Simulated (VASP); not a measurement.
# NaH (Immm) in VASP: notebook, part 2 of 2

VASP 6.6.1. The steps go on from the part before.

## Step 3: Single point, r2SCAN (engineering shear strain xy -0.1500, normal strain along z +0.0525)

File POSCAR:

```
NaH
1.0
   -0.1797773728      2.3970316378      2.5228757988
    2.3970316378     -0.1797773728      2.5228757988
    2.2172542650      2.2172542650      0.0000000000
Na H
1 1
Direct
    0.0000000000      0.0000000000      0.0000000000
    0.5000000000      0.5000000000      0.5000000000
```

File INCAR.step1:

```
PREC = Accurate ; ENCUT = 520
ISMEAR = -1 ; SIGMA = 0.2
LREAL = False ; LASPH = True
NELM = 60 ; NBANDS = 11
GGA = PE ; ALGO = Normal
EDIFF = 1E-4 ; LWAVE = True
LCHARG = False
```

File INCAR.step2:

```
PREC = Accurate ; ENCUT = 520
EDIFF = 1E-6 ; ISMEAR = -1
SIGMA = 0.2 ; LREAL = False
LASPH = True ; NELM = 60
ALGO = Normal ; ISIF = 2
LWAVE = False ; LCHARG = False
METAGGA = R2SCAN ; LMIXTAU = True
NBANDS = 11 ; ISTART = 1
```

File KPOINTS:

```
regular mesh
0
Gamma
  8 8 8
```

Potentials or basis: VASP PAW PBE potentials, release 64 (Na_pv, H).

Started as:

```
$ cat potpaw_PBE.64/Na_pv/POTCAR potpaw_PBE.64/H/POTCAR > POTCAR
$ cp INCAR.step1 INCAR
$ mpirun -np 1 vasp_std > vasp.out
$ cp INCAR.step2 INCAR
$ mpirun -np 1 vasp_std > vasp.out
```

OUTCAR:

```text
PREC = Accurate
   ENCUT = 520
   EDIFF = 1E-6
   ISMEAR = -1
   LREAL = False
   LASPH = True
   NELM = 60
   ISIF = 2
   METAGGA = R2SCAN
   ISTART = 1

 ion  position               nearest neighbor table
   1  0.000  0.000  0.000-
   2  0.500  0.500  0.500-

  LATTYP: Found a body centered orthorhombic cell.
 ALAT       =     3.1356710528
 B/A-ratio  =     1.1621621621
 C/A-ratio  =     1.6091457020

  Lattice vectors:

 A1 = (   0.1797773728,  -2.3970316378,  -2.5228757988)
 A2 = (  -0.1797773728,   2.3970316378,  -2.5228757988)
 A3 = (   2.3970316378,  -0.1797773728,   2.5228757988)

Analysis of symmetry for initial positions (statically):
=====================================================================
 Subroutine PRICEL returns:
 Original cell was already a primitive cell.

 Routine SETGRP: Setting up the symmetry group for a
 body centered orthorhombic supercell.

 Subroutine GETGRP returns: Found  8 space group operations
 (whereof  8 operations were pure point group operations)
 out of a pool of  8 trial point group operations.

The static configuration has the point symmetry D_2h.

Analysis of symmetry for dynamics (positions and initial velocities):
=====================================================================
 Subroutine PRICEL returns:
 Original cell was already a primitive cell.

 Routine SETGRP: Setting up the symmetry group for a
 body centered orthorhombic supercell.

 Subroutine GETGRP returns: Found  8 space group operations
 (whereof  8 operations were pure point group operations)
 out of a pool of  8 trial point group operations.

The dynamic configuration has the point symmetry D_2h.

 Subroutine INISYM returns: Found  8 space group operations
 (whereof  8 operations are pure point group operations),
 and found     1 'primitive' translations

[... 119 lines left out ...]
   METAGGA = R2SCAN    functional components
   LHFCALC =     F    Hartree Fock is set to
   AEXX    =    0.0000 exact exchange contribution
   IVDW    =     0    specifies the selected vdW correction
   LEPSILON=     F    determine dielectric tensor
   LRPA    =     F    only Hartree local field effects (RPA)
 non-spin polarized calculation
  energy-cutoff  :      520.00
  volume of cell :       28.83
 maximum number of plane-waves:       790
 NGX is ok and might be reduce to    28

 number of electron       7.9999999 magnetization

 Free energy of the ion-electron system (eV)
  ---------------------------------------------------
  ext. energy  EPLUGINS =         0.00000000
  ---------------------------------------------------
  free energy    TOTEN  =        -7.53966447 eV

  energy without entropy =       -7.53964144  energy(sigma->0) =       -7.53965296

 E-fermi :   0.7486     XC(G=0):  -8.0625

 val. band max:       -1.3642031727   @ k =  -0.2500   0.2500   0.5000
 cond. band min:       2.3768504420   @ k =   0.5000   0.0000   0.0000
 fundamental gap:      3.7410536148
 Fermi energy:         0.7486022720

 k-point     1 :       0.0000    0.0000    0.0000
  band No.  band energies     occupation
      1     -24.5245      2.00000
      2     -24.5182      2.00000
      3     -24.4940      2.00000
      4      -4.9940      2.00000
      5       9.3786      0.00000
      6      13.0904      0.00000
      7      13.8762      0.00000
      8      14.2720      0.00000
      9      14.9261      0.00000
     10      16.7752      0.00000
     11      17.6095      0.00000
[... 309 lines left out ...]
 k-point    24 :       0.2500    0.0000    0.1250
  band No.  band energies     occupation
      1     -24.5413      2.00000
      2     -24.5323      2.00000
      3     -24.5085      2.00000
      4      -4.1064      2.00000
      5       6.5360      0.00000
      6       9.6744      0.00000
      7      12.2270      0.00000
      8      15.0108      0.00000
      9      15.5960      0.00000
     10      17.8679      0.00000
     11      19.6470      0.00000

 [... further k-points ...]

------------------------ aborting loop because EDIFF is reached ----------------------------------------

  FORCE on cell =-STRESS in cart. coord.  units (eV):
  Direction    XX          YY          ZZ          XY          YZ          ZX
  --------------------------------------------------------------------------------------
  -------------------------------------------------------------------------------------
  Total       -0.0757103     -0.0757103     -0.4519979      0.6900235      0.0000000     -0.0000000
  in kB       -4.2076705     -4.2076705    -25.1202203     38.3487212      0.0000000     -0.0000000
  external PRESSURE =     -11.1785205 kB  Pullay stress =       0.0000000 kB

 VOLUME and BASIS-vectors are now :
 -----------------------------------------------------------------------------
  energy-cutoff  :      520.00
  volume of cell :       28.83
      direct lattice vectors                 reciprocal lattice vectors
    -0.179777373  2.397031638  2.522875799    -0.194038440  0.194038440  0.198186530
     2.397031638 -0.179777373  2.522875799     0.194038440 -0.194038440  0.198186530
     2.217254265  2.217254265  0.000000000     0.225504133  0.225504133 -0.198186530

 POSITION                                       TOTAL-FORCE (eV/Angst)
 -----------------------------------------------------------------------------------
      0.00000      0.00000      0.00000         0.000000     -0.000000      0.000000
      2.21725      2.21725      2.52288        -0.000000      0.000000      0.000000
 -----------------------------------------------------------------------------------
    total drift:                               -0.000000      0.000000      0.000000

  FREE ENERGIE OF THE ION-ELECTRON SYSTEM (eV)
  ---------------------------------------------------
  free  energy   TOTEN  =        -7.5396644742 eV

  energy  without entropy=       -7.5396414376  energy(sigma->0) =       -7.53965296
```

OUTCAR.step1:

```text
PREC = Accurate
   ENCUT = 520
   ISMEAR = -1
   LREAL = False
   LASPH = True
[... 559 lines left out ...]
      0.00000      0.00000      0.00000         0.000000      0.000000      0.000000
      2.21725      2.21725      2.52288         0.000000      0.000000      0.000000
 -----------------------------------------------------------------------------------
    total drift:                               -0.000000      0.000000      0.000000

  FREE ENERGIE OF THE ION-ELECTRON SYSTEM (eV)
  ---------------------------------------------------
  free  energy   TOTEN  =        -5.0325046565 eV

  energy  without entropy=       -5.0324162286  energy(sigma->0) =       -5.03246044
```

Wall time 99 s (1 thread of AMD EPYC 7R13 (Zen 3), shared host); peak memory 0.13 GiB.

Results:

| Quantity | Value |
| --- | --- |
| Free energy | -7.5397 eV |
| Pressure | -1.1 GPa |
| Band gap on the k mesh | 3.74 eV (least direct gap 5.01 eV) |

Caveat: the cell differs from its parent crystal (engineering shear strain xy -0.1500, normal strain along z +0.0525); the PAW data sets were made with another functional, which shifts forces and pressure a little.

## Step 4: Single point, r2SCAN (engineering shear strain xy -0.0750, normal strain along z +0.0525)

File POSCAR:

```
NaH
1.0
   -0.0898886864      2.3970316378      2.5228757988
    2.3970316378     -0.0898886864      2.5228757988
    2.3071429514      2.3071429514      0.0000000000
Na H
1 1
Direct
    0.0000000000      0.0000000000      0.0000000000
    0.5000000000      0.5000000000      0.5000000000
```

File INCAR.step1:

```
PREC = Accurate
ENCUT = 520
ISMEAR = -1
SIGMA = 0.2
LREAL = F
LASPH = T
NELM = 80
NBANDS = 11
GGA = PE
ALGO = Normal
EDIFF = 1E-4
LWAVE = T
LCHARG = F
```

File INCAR.step2:

```
PREC = Accurate
ENCUT = 520
EDIFF = 1E-7
ISMEAR = -1
SIGMA = 0.2
LREAL = F
LASPH = T
NELM = 80
ALGO = Normal
ISIF = 2
LWAVE = F
LCHARG = F
METAGGA = R2SCAN
LMIXTAU = T
NBANDS = 11
ISTART = 1
```

KPOINTS is that of step 3.

Started as:

```
$ cat potpaw_PBE.64/Na_pv/POTCAR potpaw_PBE.64/H/POTCAR > POTCAR
$ cp INCAR.step1 INCAR
$ mpirun -np 1 vasp_std > vasp.out
$ cp INCAR.step2 INCAR
$ mpirun -np 1 vasp_std > vasp.out
```

Wall time 1.9 min (1 thread of AMD EPYC 7R13 (Zen 3), shared host); peak memory 0.13 GiB.

It converged, with:

```yaml
Free_energy: -7.5787 eV
Pressure: -1.3 GPa
Band_gap_on_the_k_mesh: 4.03 eV (least direct gap 5.07 eV)
```

Stress tensor (GPa, compression positive):
```
-0.77  1.94  0.00
 1.94 -0.77  0.00
 0.00  0.00 -2.28
```

Levels at points of the mesh, in eV from the valence-band top:
```tsv
k point	band 1	band 2	band 3	band 4	band 5	band 6	band 7	band 8
(0.00, 0.00, 0.00)	-23.04	-23.03	-23.02	-3.55	11.01	15.32	16.04	16.11
(0.50, 0.00, 0.00)	-23.10	-23.04	-23.04	-1.05	4.03	11.56	13.22	14.88
(0.50, 0.50, 0.00)	-23.11	-23.05	-23.04	-0.41	4.66	10.66	10.66	12.62
(0.00, 0.00, 0.50)	-23.13	-23.05	-23.02	-0.71	4.50	11.18	13.35	13.38
(0.50, 0.00, 0.50)	-23.11	-23.07	-23.05	-0.13	5.29	10.40	10.94	11.00
```

Caveat: the cell differs from its parent crystal (engineering shear strain xy -0.0750, normal strain along z +0.0525); the PAW data sets were made with another functional, which shifts forces and pressure a little. A k mesh can miss the band edges.

## Step 5: Single point, r2SCAN (engineering shear strain xy -0.1500, normal strain along z +0.0700)

File POSCAR:

```
NaH
1.0
   -0.1797773728      2.3970316378      2.5648238524
    2.3970316378     -0.1797773728      2.5648238524
    2.2172542650      2.2172542650      0.0000000000
Na H
1 1
Direct
    0.0000000000      0.0000000000      0.0000000000
    0.5000000000      0.5000000000      0.5000000000
```

File INCAR.step1:

```
SYSTEM = NaH
PREC = Accurate
ENCUT = 520
ISMEAR = -1
SIGMA = 0.2
LREAL = .FALSE.
LASPH = .TRUE.
NELM = 100
NBANDS = 11
GGA = PE
ALGO = Normal
EDIFF = 1E-4
LWAVE = .TRUE.
LCHARG = .FALSE.
```

File INCAR.step2:

```
SYSTEM = NaH
PREC = Accurate
ENCUT = 520
EDIFF = 1E-6
ISMEAR = -1
SIGMA = 0.2
LREAL = .FALSE.
LASPH = .TRUE.
NELM = 100
ALGO = Normal
ISIF = 2
LWAVE = .FALSE.
LCHARG = .FALSE.
METAGGA = R2SCAN
LMIXTAU = .TRUE.
NBANDS = 11
ISTART = 1
```

File KPOINTS:

```
regular mesh
0
G
  8 8 8
  0 0 0
```

Potentials or basis: VASP PAW PBE potentials, release 64 (Na_pv, H).

Started as:

```
$ cat potpaw_PBE.64/Na_pv/POTCAR potpaw_PBE.64/H/POTCAR > POTCAR
$ cp INCAR.step1 INCAR
$ mpirun -np 1 vasp_std > vasp.out
$ cp INCAR.step2 INCAR
$ mpirun -np 1 vasp_std > vasp.out
```

OUTCAR:

```text
SYSTEM = NaH
   PREC = Accurate
   ENCUT = 520
   EDIFF = 1E-6
   ISMEAR = -1
   LREAL = .FALSE.
   LASPH = .TRUE.
   NELM = 100
   ISIF = 2
   METAGGA = R2SCAN
   ISTART = 1

 ion  position               nearest neighbor table
   1  0.000  0.000  0.000-
   2  0.500  0.500  0.500-

  LATTYP: Found a body centered orthorhombic cell.
 ALAT       =     3.1356710528
 B/A-ratio  =     1.1621621621
 C/A-ratio  =     1.6359010937

  Lattice vectors:

 A1 = (   0.1797773728,  -2.3970316378,  -2.5648238524)
 A2 = (  -0.1797773728,   2.3970316378,  -2.5648238524)
 A3 = (   2.3970316378,  -0.1797773728,   2.5648238524)

Analysis of symmetry for initial positions (statically):
=====================================================================
 Subroutine PRICEL returns:
 Original cell was already a primitive cell.

 Routine SETGRP: Setting up the symmetry group for a
 body centered orthorhombic supercell.

 Subroutine GETGRP returns: Found  8 space group operations
 (whereof  8 operations were pure point group operations)
 out of a pool of  8 trial point group operations.

[... 172 lines left out ...]
      2     -24.5936      2.00000
      3     -24.5693      2.00000
      4      -4.9960      2.00000
      5       9.1531      0.00000
      6      12.9626      0.00000
      7      13.6739      0.00000
      8      14.0753      0.00000
      9      14.6908      0.00000
     10      16.6570      0.00000
     11      17.4348      0.00000
[... 309 lines left out ...]
 k-point    24 :       0.2500   -0.0000    0.1250
  band No.  band energies     occupation
      1     -24.6195      2.00000
      2     -24.6090      2.00000
      3     -24.5839      2.00000
      4      -4.1133      2.00000
      5       6.3878      0.00000
      6       9.5021      0.00000
      7      12.0326      0.00000
      8      14.8519      0.00000
      9      15.3367      0.00000
     10      17.6909      0.00000
     11      19.3422      0.00000

 [... further k-points ...]

------------------------ aborting loop because EDIFF is reached ----------------------------------------

  FORCE on cell =-STRESS in cart. coord.  units (eV):
  Direction    XX          YY          ZZ          XY          YZ          ZX
  --------------------------------------------------------------------------------------
  -------------------------------------------------------------------------------------
  Total       -0.1095399     -0.1095399     -0.5623257      0.7114739      0.0000000     -0.0000000
  in kB       -5.9882163     -5.9882163    -30.7406652     38.8941522      0.0000000     -0.0000000
  external PRESSURE =     -14.2390326 kB  Pullay stress =       0.0000000 kB

 VOLUME and BASIS-vectors are now :
 -----------------------------------------------------------------------------
  energy-cutoff  :      520.00
  volume of cell :       29.31
      direct lattice vectors                 reciprocal lattice vectors
    -0.179777373  2.397031638  2.564823852    -0.194038440  0.194038440  0.194945161
     2.397031638 -0.179777373  2.564823852     0.194038440 -0.194038440  0.194945161
     2.217254265  2.217254265  0.000000000     0.225504133  0.225504133 -0.194945161

 POSITION                                       TOTAL-FORCE (eV/Angst)
 -----------------------------------------------------------------------------------
      0.00000      0.00000      0.00000        -0.000000     -0.000000     -0.000000
      2.21725      2.21725      2.56482         0.000000      0.000000      0.000000
 -----------------------------------------------------------------------------------
    total drift:                               -0.000000      0.000000      0.000000

  FREE ENERGIE OF THE ION-ELECTRON SYSTEM (eV)
  ---------------------------------------------------
  free  energy   TOTEN  =        -7.5312494487 eV

  energy  without entropy=       -7.5312241052  energy(sigma->0) =       -7.53123678
```

Wall time 96 s (1 thread of AMD EPYC 7R13 (Zen 3), shared host); peak memory 0.13 GiB.

Results:

```
Free energy            : -7.5312 eV
Pressure               : -1.4 GPa
Band gap on the k mesh : 3.70 eV (least direct gap 4.97 eV)
```

Stress tensor (GPa, compression positive):
```
-0.60  3.89  0.00
 3.89 -0.60  0.00
 0.00  0.00 -3.07
```

Levels at points of the mesh, in eV from the valence-band top:
| k point | band 1 | band 2 | band 3 | band 4 | band 5 | band 6 | band 7 | band 8 |
| --- | --- | --- | --- | --- | --- | --- | --- | --- |
| (0.00, 0.00, 0.00) | -23.21 | -23.20 | -23.17 | -3.60 | 10.55 | 14.36 | 15.07 | 15.47 |
| (0.50, 0.00, 0.00) | -23.26 | -23.20 | -23.19 | -1.27 | 3.70 | 11.39 | 12.81 | 15.76 |
| (0.50, 0.50, 0.00) | -23.27 | -23.21 | -23.20 | -0.57 | 4.41 | 9.76 | 10.11 | 13.72 |
| (0.00, 0.00, 0.50) | -23.31 | -23.22 | -23.17 | -0.58 | 4.64 | 10.80 | 12.74 | 13.14 |
| (0.50, 0.00, 0.50) | -23.30 | -23.23 | -23.19 | -0.11 | 5.30 | 10.25 | 10.75 | 10.84 |

Caveat: the cell differs from its parent crystal (engineering shear strain xy -0.1500, normal strain along z +0.0700); the PAW data sets were made with another functional, which shifts forces and pressure a little. A k mesh can miss the band edges.

## Step 6: The runs side by side

| cell | gap on the mesh (eV) | pressure (GPa) |
| --- | --- | --- |
| a = 3.529, b = 3.529, c = 2.881 Å, angles 65.9, 65.9, 67.1°, 2 atoms | 2.97 | -1.1 |
| a = 3.485, b = 3.485, c = 3.136 Å, angles 63.3, 63.3, 63.1°, 2 atoms | 3.74 | -1.1 |
| a = 3.481, b = 3.481, c = 3.263 Å, angles 62.1, 62.1, 60.7°, 2 atoms | 4.03 | -1.3 |
| a = 3.515, b = 3.515, c = 3.136 Å, angles 63.5, 63.5, 62.4°, 2 atoms | 3.70 | -1.4 |

Alike in all rows: task single point; level r2SCAN; potentials or basis VASP PAW PBE potentials, release 64 (Na_pv, H); no spin polarisation; k mesh 8 × 8 × 8; cutoff (eV) 520; smearing fermi-dirac 0.2 eV.

Caveats: the PAW data sets were made with another functional, which shifts forces and pressure a little.

Absolute energies hang on the potentials; compare differences alone.
